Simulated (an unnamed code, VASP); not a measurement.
**AlGa2As3 in VASP and in the unnamed code**

```
Al Ga As
1.0
     4.44550    0.00000    0.00000
    -2.22275    3.84992    0.00000
     0.00000    0.00000    7.58826
Al Ga As
1 2 3
Direct
  0.66667 0.33333 0.00000
  0.33333 0.66667 0.25838
  0.33333 0.66667 0.74162
  0.66667 0.33333 0.50000
  0.00000 0.00000 0.00000
  0.00000 0.00000 0.50000
```

Change from the starting cell: species swapped into the Sr2Si3Ni type (P-6m2, No. 187).

Alike in both runs: functional PBE; k mesh 12 × 12 × 4; occupations gaussian, width 0.1 eV; no spin polarisation.

The unnamed code relaxed the structure, and its values are those at the end. VASP's run is a single point on that final structure, the one shown.

|  | VASP | unnamed code |
| --- | --- | --- |
| version | VASP 6.6.1 | unnamed code |
| potentials or method | VASP PAW PBE potentials, release 64 (Al, Ga_d, As) | scalar-relativistic, plane waves, PAW |
| plane-wave cutoff (eV) | 520 | 420 |
| valence electrons in the cell | 44 | 74 |

VASP gave:

* gap on the k mesh at the Fermi level (eV): none
* pressure (GPa): 0.2
* rms of the force components (eV/Å): 0.003

Q: What did the unnamed code give for the same quantities?

A: gap on the k mesh at the Fermi level (eV): none; pressure (GPa): 0.0; rms of the force components (eV/Å): 0.002.

A gap of «none» marks a metal or a gap that the smearing closes. VASP's potentials hold 44 valence electrons a cell and the unnamed code's 74, so a difference there can come from the potentials and not from the codes.

Run times:

|  | VASP | unnamed code |
| --- | --- | --- |
| wall time | not given | 13 min |
| run on | 1 core | 1 thread |
| processor | Intel Xeon 6975P-C (Granite Rapids) | AMD EPYC (Zen 3) |
| launch command | `mpirun -np 1 vasp_std > vasp.out` | `dft run input.yaml --threads 1 --pin off --max-ram 2560MiB --backend cpu --events-out ev --progress --plain --runs-dir out` |

Each time is that of a single run on a shared host, so it is rough. The unnamed code's time covers its whole relaxation, of 10 steps. The unnamed code was a development build.
